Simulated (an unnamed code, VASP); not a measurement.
One calculation of Zn, two programs

File INCAR:

```
ALGO = Fast
EDIFF = 1E-7
ENCUT = 520
GGA = PS
ISIF = 2
ISMEAR = 0
LASPH = T
LCHARG = F
LREAL = F
LWAVE = F
NBANDS = 19
NELM = 100
PREC = Accurate
SIGMA = 0.15
```

KPOINTS

```
k-points
0
Gamma
  24 24 10
```

Contents of POSCAR:

```
Zn
1.0
    2.6248260824      0.0000000000      0.0000000000
   -1.3124130412      2.2731660679      0.0000000000
    0.0000000000      0.0000000000      5.0951010000
Zn
2
Direct
    0.3333333333      0.6666666667      0.2500000000
    0.6666666667      0.3333333333      0.7500000000
```

Input for the unnamed code:

```yaml
crystal:
  lattice:
    - [2.6248260824, 0.0, 0.0]
    - [-1.3124130412, 2.2731660679, 0.0]
    - [0.0, 0.0, 5.095101]
  atoms:
    - { symbol: Zn, position: [0.3333333333, 0.6666666667, 0.25] }
    - { symbol: Zn, position: [0.6666666667, 0.3333333333, 0.75] }
basis:
  ecutwfc: 420
kpoints:
  mp_grid: { grid: [24, 24, 10] }
hamiltonian:
  xc: pbesol
scf:
  occupations: { method: gaussian, width: 0.15 }
output:
  forces: true
  stress: true
  eigenvalues: true
```

Change from the starting cell: strain -0.015 along x and y, +0.030 along z, atoms carried along.

Alike in both runs: task single point; functional PBEsol; k mesh 24 × 24 × 10; occupations gaussian, width 0.15 eV; no spin polarisation.

|  | VASP | unnamed code |
| --- | --- | --- |
| version | VASP 6.6.1 | unnamed code |
| potentials or method | VASP PAW PBE potentials, release 64 (Zn) | scalar-relativistic, plane waves, PAW |
| plane-wave cutoff (eV) | 520 | 420 |
| valence electrons in the cell | 24 | 24 |

```tsv
	VASP	unnamed code	unnamed code less VASP
gap on the k mesh at the Fermi level (eV)	none	none	-
pressure (GPa)	-4.0	-4.3	-0.34
traceless stress, the component that is largest in VASP (GPa)	-0.18	0.01	+0.187
```

VASP's potentials were made for PBE, not for PBEsol. A gap of «none» marks a metal or a gap that the smearing closes.

How long it took:

- unnamed code: 9.2 s of wall time on 1 thread of an Arm Neoverse V1, started by `dft run input.yaml --threads 1 --pin off --max-ram 2560MiB --backend cpu --events-out ev --progress --plain --runs-dir out`.

Each time is that of a single run on a shared host, so it is rough. A time includes anything else that the run computed. The unnamed code was a development build.
